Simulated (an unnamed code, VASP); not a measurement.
**SnO2: VASP beside the unnamed code**

```
CELL_PARAMETERS angstrom
-1.99954 1.99954 5.10209
1.99954 -1.99954 5.10209
1.99954 1.99954 -5.10209
ATOMIC_POSITIONS crystal
Sn 0.75000 0.25000 0.50000
Sn 0.00000 0.00000 0.00000
O 0.79637 0.79637 0.00000
O 0.95363 0.45363 0.50000
O 0.20363 0.20363 0.00000
O 0.54637 0.04637 0.50000
```

Alike in both runs: functional r2SCAN; k mesh 10 × 10 × 10; occupations gaussian, width 0.02 eV; no spin polarisation.

The unnamed code relaxed the structure, and its values are those at the end. VASP's run is a single point on that final structure, the one shown.

```csv
,VASP,unnamed code
version,VASP 6.6.1,unnamed code
potentials or method,"VASP PAW PBE potentials, release 64 (Sn_d, O)","scalar-relativistic, plane waves, PAW"
plane-wave cutoff (eV),520,500
valence electrons in the cell,52,52
```

VASP gave:

| Item | Value |
| --- | --- |
| gap on the k mesh at the Fermi level (eV) | 2.36 |
| least direct gap on the mesh (eV) | 2.77 |
| pressure (GPa) | 1.0 |
| rms of the force components (eV/Å) | 0.021 |

Task: Which values does the unnamed code return?

Result: gap on the k mesh at the Fermi level (eV): 2.33; least direct gap on the mesh (eV): 2.74; pressure (GPa): 0.0; rms of the force components (eV/Å): 0.000.

VASP's potentials were made for PBE, not for r2SCAN. The functional is the same, so the differences come from potentials, cutoffs and numerics.

Cost of the runs:

|  | VASP | unnamed code |
| --- | --- | --- |
| wall time | not given | 65 s |
| run on | 1 core | 1 thread |
| processor | Intel Xeon Platinum 8259CL (Skylake/Cascade Lake) | Intel Xeon 6975P-C (Granite Rapids) |
| launch command | `mpirun -np 1 vasp_std > vasp.out` | `dft run input.yaml --threads 1 --pin off --max-ram 2560MiB --backend cpu --events-out ev --progress --plain --runs-dir out` |

Each time is that of a single run on a host shared with other jobs, which can slow it. The unnamed code's time covers its whole relaxation, of 5 steps. The unnamed code was a development build.
